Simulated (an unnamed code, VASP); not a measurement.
## One calculation of Ga2SeS, two programs

INCAR

```
SYSTEM = Ga2SeS
ALGO = Normal ; EDIFF = 1E-6
ENCUT = 500 ; GGA = CA
GGA_COMPAT = .False. ; ISIF = 2
ISMEAR = 0 ; LASPH = .True.
LCHARG = .False. ; LREAL = .False.
LWAVE = .False. ; NBANDS = 48
NELM = 120 ; PREC = Accurate
SIGMA = 0.05
```

KPOINTS

```
k-points
0
Gamma
  9 9 2
  0 0 0
```

The input POSCAR:

```
Ga2SeS
1.0
    3.6247067120      0.0000000000      0.0000000000
   -1.8123533560      3.1390880939      0.0000000000
    0.0000000000      0.0000000000     15.4838738876
Ga Se S
4 2 2
Direct
    0.2779616401      0.6662770362      0.3201595637
    0.7473286529      0.3843035499      0.6798404363
    0.7180275996      0.3313782455      0.8352664845
    0.2809895798      0.6666561133      0.1647335155
    0.6121714048      0.3338733842      0.3978463794
    0.3655566132      0.6215826518      0.6021536206
    0.3870401695      0.6707250587      0.9021282674
    0.6149576717      0.3332706237      0.0978717326
```

Input for the unnamed code:

```yaml
crystal:
  lattice:
    - [3.624706712, 0.0, 0.0]
    - [-1.812353356, 3.1390880939, 0.0]
    - [0.0, 0.0, 15.4838738876]
  atoms:
    - { symbol: Ga, position: [0.2779616401, 0.6662770362, 0.3201595637] }
    - { symbol: Ga, position: [0.7473286529, 0.3843035499, 0.6798404363] }
    - { symbol: Ga, position: [0.7180275996, 0.3313782455, 0.8352664845] }
    - { symbol: Ga, position: [0.2809895798, 0.6666561133, 0.1647335155] }
    - { symbol: Se, position: [0.6121714048, 0.3338733842, 0.3978463794] }
    - { symbol: Se, position: [0.3655566132, 0.6215826518, 0.6021536206] }
    - { symbol: S, position: [0.3870401695, 0.6707250587, 0.9021282674] }
    - { symbol: S, position: [0.6149576717, 0.3332706237, 0.0978717326] }
basis:
  ecutwfc: 420
kpoints:
  mp_grid: { grid: [9, 9, 2] }
hamiltonian:
  xc: lda
scf:
  occupations: { method: gaussian, width: 0.05 }
output:
  forces: true
  stress: true
  eigenvalues: true
```

Change from the starting cell: mode 4 frozen in at -0.200 Å and mode 16 at +0.160 Å (largest displacements).

Alike in both runs: task single point; functional LDA; k mesh 9 × 9 × 2; occupations gaussian, width 0.05 eV; no spin polarisation.

|  | VASP | unnamed code |
| --- | --- | --- |
| version | VASP 6.6.1 | unnamed code |
| potentials or method | VASP PAW LDA potentials, release 64 (Ga_d, Se, S), cutoff 500 eV | scalar-relativistic, plane waves, PAW |
| valence electrons in the cell | 76 | 96 |

```tsv
	VASP	unnamed code	unnamed code less VASP
gap on the k mesh at the Fermi level (eV)	1.08	1.08	+0.002
least direct gap on the mesh (eV)	1.21	1.19	-0.020
pressure (GPa)	0.8	0.6	-0.20
traceless stress, the component that is largest in VASP (GPa)	-1.45	-1.42	+0.023
rms of the force components (eV/Å)	0.427	0.416	-0.0105
```

LDA's correlation is that of Perdew and Zunger in VASP and of Perdew and Wang (1992) in the unnamed code. Atom by atom the forces differ by 0.018 eV/Å (rms over components). VASP's potentials hold 76 valence electrons a cell and the unnamed code's 96, so a difference there can come from the potentials and not from the codes.

Time and hardware:

- unnamed code: 22 s of wall time on 2 threads of an Intel Xeon 6975P-C (Granite Rapids), started by `dft run input.yaml --threads 2 --pin off --max-ram 4096MiB --backend cpu --events-out ev --progress --plain --runs-dir out`.

Each time is that of a single run on a host shared with other jobs, which can slow it. A run may also have computed things that aren't shown. The unnamed code was a development build.
